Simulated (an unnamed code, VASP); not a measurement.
# CaB2: VASP beside the unnamed code

```
CELL_PARAMETERS angstrom
3.22180 0.00000 0.00000
-1.61090 2.79016 0.00000
0.00000 0.00000 4.06677
ATOMIC_POSITIONS crystal
Ca 0.00000 0.00000 0.00000
B 0.33333 0.66667 0.50000
B 0.66667 0.33333 0.50000
```

Alike in both runs: functional r2SCAN; k mesh 6 × 6 × 6; occupations gaussian, width 0.1 eV; no spin polarisation.

The unnamed code relaxed the structure, and its values are those at the end. VASP's run is a single point on that final structure, the one shown.

|  | VASP | unnamed code |
| --- | --- | --- |
| version | VASP 6.6.1 | unnamed code |
| potentials or method | VASP PAW PBE potentials, release 64 (Ca_sv, B), cutoff 520 eV | scalar-relativistic, plane waves, PAW |
| valence electrons in the cell | 16 | 16 |

The unnamed code gave:

| Quantity | Value |
| --- | --- |
| gap on the k mesh at the Fermi level (eV) | none |
| pressure (GPa) | 0.0 |

Q: Which values does VASP return?

A: gap on the k mesh at the Fermi level (eV): none; pressure (GPa): 0.6.

VASP's potentials were made for PBE, not for r2SCAN. A gap of «none» marks a metal or a gap that the smearing closes.

The k mesh is coarse, so the values compare programs but aren't converged.

How long it took:

|  | VASP | unnamed code |
| --- | --- | --- |
| wall time | not given | 15 s |
| run on | 1 core | 1 thread |
| processor | Intel Xeon Platinum 8259CL (Skylake/Cascade Lake) | not recorded |
| launch command | `mpirun -np 1 vasp_std > vasp.out` | `dft run input.yaml --threads 1 --pin off --max-ram 1331MiB --backend cpu --events-out ev --progress --plain --runs-dir out` |

Each time is that of a single run on a host shared with other jobs, which can slow it. The unnamed code's time covers its whole relaxation, of 7 steps. The unnamed code was a development build.
